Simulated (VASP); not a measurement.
LiCl:

```xyz
2
Lattice="0.0000 2.6635 2.6635 2.6635 0.0000 2.6635 2.6635 2.6635 0.0000" Properties=species:S:1:pos:R:3 pbc="T T T"
Cl    2.6635    2.6635    2.6635
Li    0.0000    0.0000    0.0000
```

- Program: VASP 6.6.1
- Task: relaxation of cell and atoms
- Functional: r2SCAN
- Potentials or basis: VASP PAW PBE potentials, release 64 (Cl, Li_sv)
- Cutoff: 830 eV
- k mesh: 6 × 6 × 6
- Occupations: methfessel-paxton, width 0.005 eV
- Spin: no spin polarisation

At the start: pressure -3.5 GPa; volume 18.90 Å³/atom.

Where does the relaxation end?

Over 4 steps the energy falls by 32.4 meV/atom and the volume is 16.46 Å³/atom (-12.9 %); space group Fm-3m (No. 225, to 0.1 Å) before and after.

The path:
```csv
step,energy change (eV),largest force (eV/Å),pressure (GPa),volume (Å³)
1,0.0000,0.0000,-3.52,37.79
2,-0.0426,0.0000,-2.42,35.56
3,-0.0632,0.0000,-0.64,33.57
4,-0.0647,0.0000,0.07,32.92
```

Final structure:
```
Cl Li
1.0
     0.00000    2.54370    2.54370
     2.54370    0.00000    2.54370
     2.54370    2.54370    0.00000
Cl Li
1 1
Direct
  0.50000 0.50000 0.50000
  0.00000 0.00000 0.00000
```

Caveat: the PAW data sets were made with another functional, which shifts forces and pressure a little.

Run time: the r2SCAN cell relaxation behind this (2 atoms in its input) took 4.7 min of wall time on one MPI rank of Intel Xeon (Emerald Rapids). Command: `mpirun -np 1 vasp_std > vasp.out`. The host was shared with other jobs, which can slow a run.
